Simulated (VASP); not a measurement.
ZrSe6, 7 atoms in the cell. Symmetry: P6/mmm, No. 191, hexagonal system. The conventional cell has a = 8.389 Å, b = 8.389 Å, c = 3.309 Å, α = 90.00°, β = 90.00°, γ = 120.00°. Within 4.0 Å of Zr (site symmetry 6/mmm) lie 12 Se at 3.02 Å and 2 Zr at 3.31 Å. Within 3.4 Å of Se (site symmetry m2m) lie 5 Se at 2.53 to 3.33 Å and 2 Zr at 3.02 Å. The cell was generated, and may not be a known phase.

* Program: VASP 6.6.1
* Task: single point
* Functional: PBE
* Potentials or basis: VASP PAW PBE potentials, release 64 (Zr_sv, Se)
* Cutoff: 520 eV
* k mesh: 3 × 3 × 6
* Occupations: gaussian, width 0.1 eV
* Spin: collinear spin
* Starting moments: [1.0, 0.0, 0.0, 0.0, 0.0, 0.0, 0.0] μB
* Dipole correction: no
* Further INCAR settings: ALGO = Normal; EDIFF = 1e-07; NBANDS = 37

Potentials or basis: VASP PAW PBE potentials, release 64 (Zr_sv, Se).

Command:

```sh
$ cat potpaw_PBE.64/Zr_sv/POTCAR potpaw_PBE.64/Se/POTCAR > POTCAR
$ mpirun -np 1 vasp_std > vasp.out
```

Hardware: 1 thread of Intel(R) Xeon(R) 6975P-C (Granite Rapids), with other jobs on the host.

Estimate the wall time of this run.

It took 3.6 min on 1 thread of Intel(R) Xeon(R) 6975P-C (Granite Rapids) (shared host), peak memory 0.47 GiB. Counts: scf iterations 22, k points 12.
